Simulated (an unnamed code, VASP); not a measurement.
**WSe2 in VASP and in the unnamed code**

File INCAR:

```
SYSTEM = WSe2
PREC     = Accurate       ! precision mode
ENCUT    = 520            ! plane-wave cutoff, eV
EDIFF    = 1E-6           ! SCF threshold, eV
ISMEAR   = 0              ! smearing method
SIGMA    = 0.02           ! smearing width, eV
LREAL    = .FALSE.        ! projectors in reciprocal space
LASPH    = .TRUE.         ! aspherical terms in the spheres
NELM     = 100            ! most SCF steps
ALGO     = Normal         ! electronic algorithm
ISIF     = 2              ! what is computed and relaxed
LWAVE    = .FALSE.        ! write WAVECAR
LCHARG   = .FALSE.        ! write CHGCAR
GGA      = PS             ! functional
NBANDS   = 35             ! bands
```

The input KPOINTS:

```
regular mesh
0
G
  12 12 2
  0 0 0
```

Contents of POSCAR:

```
WSe2
1.0
    3.3038068174      0.0000000000      0.0000000000
   -1.6519034087      2.8611806331      0.0000000000
    0.0000000000      0.0000000000     13.1659819264
W Se
2 4
Direct
    0.6666666667      0.3333333333      0.7500000000
    0.3333333333      0.6666666667      0.2500000000
    0.3333333333      0.6666666667      0.8762195259
    0.6666666667      0.3333333333      0.3762195259
    0.3333333333      0.6666666667      0.6237804741
    0.6666666667      0.3333333333      0.1237804741
```

Input for the unnamed code:

```yaml
crystal:
  lattice:
    - [3.3038068174, 0.0, 0.0]
    - [-1.6519034087, 2.8611806331, 0.0]
    - [0.0, 0.0, 13.1659819264]
  atoms:
    - { symbol: W, position: [0.6666666667, 0.3333333333, 0.75] }
    - { symbol: W, position: [0.3333333333, 0.6666666667, 0.25] }
    - { symbol: Se, position: [0.3333333333, 0.6666666667, 0.8762195259] }
    - { symbol: Se, position: [0.6666666667, 0.3333333333, 0.3762195259] }
    - { symbol: Se, position: [0.3333333333, 0.6666666667, 0.6237804741] }
    - { symbol: Se, position: [0.6666666667, 0.3333333333, 0.1237804741] }
basis:
  ecutwfc: 420
kpoints:
  mp_grid: { grid: [12, 12, 2] }
  band_path: { path: [VBM, CBM], npoints: 2 }
hamiltonian:
  xc: pbesol
scf:
  occupations: { method: gaussian, width: 0.02 }
output:
  forces: true
  stress: true
  eigenvalues: true
checkpoint:
  read: start.run
  write: ck
  compress: false
  write_wavefunctions: false
  write_every: 100000
```

Alike in both runs: task single point; functional PBEsol; k mesh 12 × 12 × 2; occupations gaussian, width 0.02 eV; no spin polarisation.

|  | VASP | unnamed code |
| --- | --- | --- |
| version | VASP 6.6.1 | unnamed code |
| potentials or method | VASP PAW PBE potentials, release 64 (W_sv, Se) | scalar-relativistic, plane waves, PAW |
| plane-wave cutoff (eV) | 520 | 420 |
| valence electrons in the cell | 52 | 92 |

|  | VASP | unnamed code | unnamed code less VASP |
| --- | --- | --- | --- |
| gap on the k mesh at the Fermi level (eV) | 1.01 | 1.01 | +0.005 |
| least direct gap on the mesh (eV) | 1.47 | 1.47 | +0.004 |
| pressure (GPa) | -1.1 | -1.5 | -0.39 |
| traceless stress, the component that is largest in VASP (GPa) | 1.57 | 1.48 | -0.088 |
| rms of the force components (eV/Å) | 0.028 | 0.000 | -0.0278 |

VASP's potentials were made for PBE, not for PBEsol. Atom by atom the forces differ by 0.028 eV/Å (rms over components). With one functional, cell and mesh, what is left measures potentials, basis and numerics. VASP's potentials hold 52 valence electrons a cell and the unnamed code's 92, so a difference there can come from the potentials and not from the codes.

Neither program's run includes spin-orbit coupling.

Run times:

|  | VASP | unnamed code |
| --- | --- | --- |
| wall time | not given | 61 s |
| run on | 1 core | 1 thread |
| processor | AMD EPYC 9R45 (Zen 5) | Intel Xeon at 2.5 GHz (Skylake/Cascade Lake) |
| launch command | `mpirun -np 1 vasp_std > vasp.out` | `dft run input.yaml --threads 1 --pin off --max-ram 2560MiB --backend cpu --events-out ev --progress --plain --runs-dir out` |

Each time is that of a single run on a shared host, so it is rough. A time includes anything else that the run computed. The unnamed code was a development build.
